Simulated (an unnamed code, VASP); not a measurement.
# Two plane-wave programs on HfN

INCAR

```
SYSTEM = HfN
PREC = Accurate
ENCUT = 600
EDIFF = 1E-6
ISMEAR = 0
SIGMA = 0.2
LREAL = .FALSE.
LASPH = .TRUE.
NELM = 80
ALGO = Normal
ISIF = 3
LWAVE = .FALSE.
LCHARG = .FALSE.
GGA = PE
IBRION = 2
NSW = 80
EDIFFG = -0.025
```

Contents of KPOINTS:

```
Automatic mesh
0
G
  6 6 2
  0 0 0
```

The input POSCAR:

```
HfN
1.0
    3.5574030016     -0.0075737257      0.0268096569
   -1.7852605396      3.0006716151     -0.0155546035
    0.0871933553     -0.0080733635     11.1667496542
Hf N
4 4
Direct
    0.3360352535      0.7029702138      0.4994249575
    0.3152933200      0.6382107161      0.9804481814
    0.6180385706      0.3236356069      0.2597544408
    0.6947104547      0.3328548966      0.7611377238
    0.2938194825      0.6315267273      0.1842842594
    0.3468127146      0.7157428682      0.6949436129
    0.6544656244      0.3185510870      0.4226105611
    0.7408245797      0.3365078842      0.9436661231
```

Input for the unnamed code:

```yaml
crystal:
  lattice:
    - [3.5574030016, -0.0075737257, 0.0268096569]
    - [-1.7852605396, 3.0006716151, -0.0155546035]
    - [0.0871933553, -0.0080733635, 11.1667496542]
  atoms:
    - { symbol: Hf, position: [0.3360352535, 0.7029702138, 0.4994249575] }
    - { symbol: Hf, position: [0.31529332, 0.6382107161, 0.9804481814] }
    - { symbol: Hf, position: [0.6180385706, 0.3236356069, 0.2597544408] }
    - { symbol: Hf, position: [0.6947104547, 0.3328548966, 0.7611377238] }
    - { symbol: "N", position: [0.2938194825, 0.6315267273, 0.1842842594] }
    - { symbol: "N", position: [0.3468127146, 0.7157428682, 0.6949436129] }
    - { symbol: "N", position: [0.6544656244, 0.318551087, 0.4226105611] }
    - { symbol: "N", position: [0.7408245797, 0.3365078842, 0.9436661231] }
basis:
  ecutwfc: 420
kpoints:
  mp_grid: { grid: [6, 6, 2] }
hamiltonian:
  xc: pbe
scf:
  occupations: { method: gaussian, width: 0.2 }
  lower_state_search: "off"
output:
  forces: true
  stress: true
  eigenvalues: true
relax:
  adjacent_minimum: "off"
  f_tol: 0.025
  max_steps: 60
  cell: { stress_tol: 0.25 }
```

Change from the starting cell: cell x2, atoms moved at random (sigma 0.1 Å) and cell strained at random (1.5 %), then relaxed without symmetry.

Alike in both runs: task relaxation of cell and atoms; functional PBE; k mesh 6 × 6 × 2; occupations gaussian, width 0.2 eV; no spin polarisation.

|  | VASP | unnamed code |
| --- | --- | --- |
| version | VASP 6.6.1 | unnamed code |
| potentials or method | VASP PAW PBE potentials, release 64 (Hf_pv, N) | scalar-relativistic, plane waves, PAW |
| plane-wave cutoff (eV) | 600 | 420 |
| valence electrons in the cell | 60 | 124 |

```csv
,VASP,unnamed code,unnamed code less VASP
"gap on the k mesh at the Fermi level, each at its own relaxed structure (eV)",none,none,-
relaxed volume (Å³/atom),14.77,14.87,+0.100
relaxed length of the cell vector where the two differ most in proportion (Å),3.483,3.493,+0.0097
```

A gap of «none» marks a metal or a gap that the smearing closes. VASP's potentials hold 60 valence electrons a cell and the unnamed code's 124, so a difference there can come from the potentials and not from the codes.

Neither program's run includes spin-orbit coupling.

Cost of the runs:

|  | unnamed code | VASP |
| --- | --- | --- |
| wall time | 5.1 min | not given |
| run on | 1 thread | 1 core |
| processor | Arm Neoverse V1 | Intel Xeon 8259CL |
| launch command | `dft run input.yaml --threads 1 --pin off --max-ram 2048MiB --backend cpu --events-out ev --progress --plain --runs-dir out` | `mpirun -np 1 vasp_std > vasp.out` |

Each run was timed once on a shared host, so it is rough. The unnamed code's time covers its whole relaxation, of 6 steps. The unnamed code was a development build.
